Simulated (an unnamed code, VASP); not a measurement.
## One calculation of SnO2, two programs

Contents of POSCAR:

```
SnO2
1.0
    3.1889330223      0.0000000000      0.0000000000
   -1.5944665111      2.7616970083      0.0000000000
    0.0000000000      0.0000000000     28.5336526072
Sn O
1 2
Direct
    0.0000000000      0.0000000000      0.3154170314
    0.3333333333      0.6666666667      0.3501534416
    0.6666666667      0.3333333333      0.2806806212
```

Contents of INCAR.step1:

```
PREC = Accurate
ENCUT = 520
EDIFF = 1E-5
ISMEAR = 0
SIGMA = 0.01
LREAL = F
LASPH = T
NELM = 80
ALGO = Normal
ISIF = 2
LWAVE = T
LCHARG = F
LDIPOL = T
IDIPOL = 3
DIPOL = 0.5 0.5 0.315
NBANDS = 20
GGA = PE
```

File INCAR.step2:

```
PREC = Accurate
ENCUT = 520
EDIFF = 1E-7
ISMEAR = 0
SIGMA = 0.01
LREAL = F
LASPH = T
NELM = 80
ALGO = Normal
ISIF = 2
LWAVE = F
LCHARG = F
LDIPOL = T
IDIPOL = 3
DIPOL = 0.5 0.5 0.315
GGA = PE
LHFCALC = T
HFSCREEN = 0.2079
PRECFOCK = Normal
NBANDS = 20
ISTART = 1
```

The input KPOINTS:

```
regular mesh
0
Gamma
  6 6 1
```

Input for the unnamed code:

```yaml
crystal:
  lattice:
    - [3.1889330223, 0.0, 0.0]
    - [-1.5944665111, 2.7616970083, 0.0]
    - [0.0, 0.0, 28.5336526072]
  atoms:
    - { symbol: Sn, position: [0.0, 0.0, 0.3154170314] }
    - { symbol: O, position: [0.3333333333, 0.6666666667, 0.3501534416] }
    - { symbol: O, position: [0.6666666667, 0.3333333333, 0.2806806212] }
  periodic: [true, true, false]
kpoints:
  mp_grid: { grid: [6, 6, 1] }
  band_path:
    path:
      - [0.0, 0.0, 0.0]
      - [0.5, 0.0, 0.0]
      - [0.3333333333, 0.3333333333, 0.0]
      - [0.05, 0.0, 0.0]
      - [0.244792, 0.244792, 0.0]
    npoints: 1
hamiltonian:
  xc: hse06
scf:
  occupations: { method: fixed }
  n_extra_bands: 4
output:
  forces: true
  stress: true
  eigenvalues: true
```

Alike in both runs: task single point; functional HSE06; k mesh 6 × 6 × 1; no spin polarisation.

```csv
,VASP,unnamed code
version,VASP 6.6.1,unnamed code
potentials or method,"VASP PAW PBE potentials, release 64 (Sn_d, O)","plane waves, PAW"
plane-wave cutoff (eV),520,420
occupations,"gaussian, width 0.01 eV",fixed
valence electrons in the cell,26,26
```

```tsv
	VASP	unnamed code	unnamed code less VASP
gap on the k mesh at the Fermi level (eV)	4.47	4.50	+0.026
rms of the force components (eV/Å)	0.071	0.096	+0.0255
```

Atom by atom the forces differ by 0.026 eV/Å (rms over components). The unnamed code's warnings: stress exchange threshold loose, stress scf threshold loose.

Cost of the runs:

|  | unnamed code | VASP |
| --- | --- | --- |
| wall time | 36 s | not given |
| run on | 4 threads | 1 core |
| processor | AMD EPYC 9R45 (Zen 5) | Intel Xeon 8259CL |
| launch command | `dft run input.yaml --threads 4 --pin off --max-ram 5529MiB --backend cpu --events-out ev --progress --plain --runs-dir out` | `mpirun -np 1 vasp_std > vasp.out` |

Each time is that of a single run on a host shared with other jobs, which can slow it. A time includes anything else that the run computed. The unnamed code was a development build.
